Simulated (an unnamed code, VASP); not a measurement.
Two plane-wave programs on As

Contents of POSCAR:

```
As
1.0
    3.6188152177      0.0000000000      0.0000000000
   -1.8094076088      3.1339859101      0.0000000000
    0.0000000000      0.0000000000     22.5000000000
As
2
Direct
    0.3333333333      0.6666666667      0.6010943991
    0.0000000000      0.0000000000      0.6613277864
```

Contents of INCAR.step1:

```
  PREC = Accurate
  ENCUT = 440
  ISMEAR = 0
  SIGMA = 0.04
  LREAL = False
  LASPH = True
  NELM = 120
  LDIPOL = True
  IDIPOL = 3
  DIPOL = 0.5 0.5 0.631
  NBANDS = 22
  GGA = PE
  ALGO = Normal
  EDIFF = 1E-5
  LWAVE = True
  LCHARG = False
  GGA_COMPAT = False
  NELMDL = -8
```

File INCAR.step2:

```
  PREC = Accurate
  ENCUT = 440
  EDIFF = 1E-6
  ISMEAR = 0
  SIGMA = 0.04
  LREAL = False
  LASPH = True
  NELM = 120
  ALGO = Normal
  ISIF = 2
  LWAVE = False
  LCHARG = True
  LDIPOL = True
  IDIPOL = 3
  DIPOL = 0.5 0.5 0.631
  METAGGA = R2SCAN
  LMIXTAU = True
  LUSE_VDW = True
  IVDW_NL = 2
  BPARAM = 11.95
  CPARAM = 0.0093
  LELF = True
  LVHAR = True
  LVACPOTAV = True
  NBANDS = 22
  ISTART = 1
  GGA_COMPAT = False
```

File KPOINTS:

```
Automatic mesh
0
Gamma
  12 12 1
```

Input for the unnamed code:

```yaml
crystal:
  lattice:
    - [3.6188152177, 0.0, 0.0]
    - [-1.8094076088, 3.1339859101, 0.0]
    - [0.0, 0.0, 22.5]
  atoms:
    - { symbol: As, position: [0.3333333333, 0.6666666667, 0.6010943991] }
    - { symbol: As, position: [0.0, 0.0, 0.6613277864] }
basis:
  ecutwfc: 500
kpoints:
  mp_grid: { grid: [12, 12, 1] }
hamiltonian:
  xc: r2scan
  dispersion: rvv10
  pseudopotentials: { kind: paw, paw: { folder: soft_1 } }
scf:
  occupations: { method: gaussian, width: 0.04 }
  n_extra_bands: 6
  max_iter: 160
output:
  forces: true
  eigenvalues: true
efield:
  axis: 3
  dipole_correction: true
```

Alike in both runs: task single point; functional r2SCAN; dispersion rVV10; k mesh 12 × 12 × 1; occupations gaussian, width 0.04 eV; no spin polarisation.

|  | VASP | unnamed code |
| --- | --- | --- |
| version | VASP 6.6.1 | unnamed code |
| potentials or method | VASP PAW PBE potentials, release 64 (As_d) | scalar-relativistic, plane waves, PAW |
| plane-wave cutoff (eV) | 440 | 500 |
| valence electrons in the cell | 30 | 30 |

|  | VASP | unnamed code | unnamed code less VASP |
| --- | --- | --- | --- |
| gap on the k mesh at the Fermi level (eV) | 2.08 | 2.09 | +0.013 |
| least direct gap on the mesh (eV) | 2.32 | 2.34 | +0.018 |
| rms of the force components (eV/Å) | 0.043 | 0.013 | -0.0307 |

VASP's potentials were made for PBE, not for r2SCAN. Atom by atom the forces differ by 0.031 eV/Å (rms over components).

How long it took:

- unnamed code: 13 s of wall time on 2 threads of an Intel Xeon 6975P-C (Granite Rapids), started by `dft run input.yaml --threads 2 --pin off --max-ram 5120MiB --backend cpu --events-out ev --progress --plain --runs-dir out`.

Each time is that of a single run on a shared host, so it is rough. A time includes anything else that the run computed. The unnamed code was a development build. These times show the scale of the cost.
